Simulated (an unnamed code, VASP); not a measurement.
# Two plane-wave programs on NaHF2

POSCAR

```
NaHF2
1.0
    1.7570982183      1.0144611293      4.6321605839
   -1.7570982183      1.0144611293      4.6321605839
    0.0000000000     -2.0289222587      4.6321605839
Na H F
1 1 2
Direct
    0.0000000000      0.0000000000      0.0000000000
    0.5000000000      0.5000000000      0.5000000000
    0.5825210716      0.5825210716      0.5825210716
    0.4174789284      0.4174789284      0.4174789284
```

Contents of INCAR.step1:

```
SYSTEM = NaHF2
PREC     = Accurate       ! precision mode
ENCUT    = 970            ! plane-wave cutoff, eV
ISMEAR   = 0              ! smearing method
SIGMA    = 0.02           ! smearing width, eV
LREAL    = .FALSE.        ! projectors in reciprocal space
LASPH    = .TRUE.         ! aspherical terms in the spheres
NELM     = 120            ! most SCF steps
GGA      = PE             ! functional
ALGO     = Normal         ! electronic algorithm
EDIFF    = 1E-5           ! SCF threshold, eV
LWAVE    = .TRUE.         ! write WAVECAR
LCHARG   = .FALSE.        ! write CHGCAR
GGA_COMPAT= .FALSE.      
IBRION   = 2              ! ionic algorithm
ISIF     = 3              ! what is computed and relaxed
EDIFFG   = -0.005         ! ionic threshold
NELMIN   = 4            
NSW      = 100            ! ionic steps
```

INCAR.step2

```
SYSTEM = NaHF2
PREC     = Accurate       ! precision mode
ENCUT    = 970            ! plane-wave cutoff, eV
EDIFF    = 1E-7           ! SCF threshold, eV
ISMEAR   = 0              ! smearing method
SIGMA    = 0.02           ! smearing width, eV
LREAL    = .FALSE.        ! projectors in reciprocal space
LASPH    = .TRUE.         ! aspherical terms in the spheres
NELM     = 120            ! most SCF steps
ALGO     = Normal         ! electronic algorithm
ISIF     = 3              ! what is computed and relaxed
LWAVE    = .FALSE.        ! write WAVECAR
LCHARG   = .FALSE.        ! write CHGCAR
METAGGA  = R2SCAN         ! meta-GGA
LMIXTAU  = .TRUE.       
IBRION   = 2              ! ionic algorithm
NSW      = 70             ! ionic steps
EDIFFG   = -0.02          ! ionic threshold
ISTART   = 1            
GGA_COMPAT= .FALSE.      
NELMIN   = 4
```

The input KPOINTS:

```
Automatic mesh
0
G
  9 9 9
  0 0 0
```

Input for the unnamed code:

```yaml
crystal:
  lattice:
    - [1.7570982183, 1.0144611293, 4.6321605839]
    - [-1.7570982183, 1.0144611293, 4.6321605839]
    - [0.0, -2.0289222587, 4.6321605839]
  atoms:
    - { symbol: Na, position: [0.0, 0.0, 0.0] }
    - { symbol: H, position: [0.5, 0.5, 0.5] }
    - { symbol: F, position: [0.5825210716, 0.5825210716, 0.5825210716] }
    - { symbol: F, position: [0.4174789284, 0.4174789284, 0.4174789284] }
basis:
  ecutwfc: 500
kpoints:
  mp_grid: { grid: [9, 9, 9] }
hamiltonian:
  xc: r2scan
scf:
  occupations: { method: gaussian, width: 0.02 }
output:
  forces: true
  stress: true
  eigenvalues: true
relax:
  adjacent_minimum: "off"
  f_tol: 0.02
  max_steps: 50
  cell: { stress_tol: 0.1 }
```

Alike in both runs: task relaxation of cell and atoms; functional r2SCAN; k mesh 9 × 9 × 9; occupations gaussian, width 0.02 eV; no spin polarisation.

|  | VASP | unnamed code |
| --- | --- | --- |
| version | VASP 6.6.1 | unnamed code |
| potentials or method | VASP PAW PBE potentials, release 64 (Na_sv, H, F) | scalar-relativistic, plane waves, PAW |
| plane-wave cutoff (eV) | 970 | 500 |
| valence electrons in the cell | 24 | 24 |

```csv
,VASP,unnamed code,unnamed code less VASP
"gap on the k mesh at the Fermi level, each at its own relaxed structure (eV)",7.82,7.82,+0.004
relaxed volume (Å³/atom),11.57,11.62,+0.042
relaxed length of the cell vector where the two differ most in proportion (Å),4.973,4.980,+0.0069
```

VASP's potentials were made for PBE, not for r2SCAN.

Time and hardware:

|  | unnamed code | VASP |
| --- | --- | --- |
| wall time | 72 s | not given |
| run on | 1 thread | 1 core |
| processor | Arm Neoverse V1 | Intel Xeon Platinum 8559C (Emerald Rapids) |
| launch command | `dft run input.yaml --threads 1 --pin off --max-ram 2560MiB --backend cpu --events-out ev --progress --plain --runs-dir out` | `mpirun -np 1 vasp_std > vasp.out` |

Each run was timed once on a shared host, so it is rough. The unnamed code's time covers its whole relaxation, of 8 steps. The unnamed code was a development build. These times show the scale of the cost.
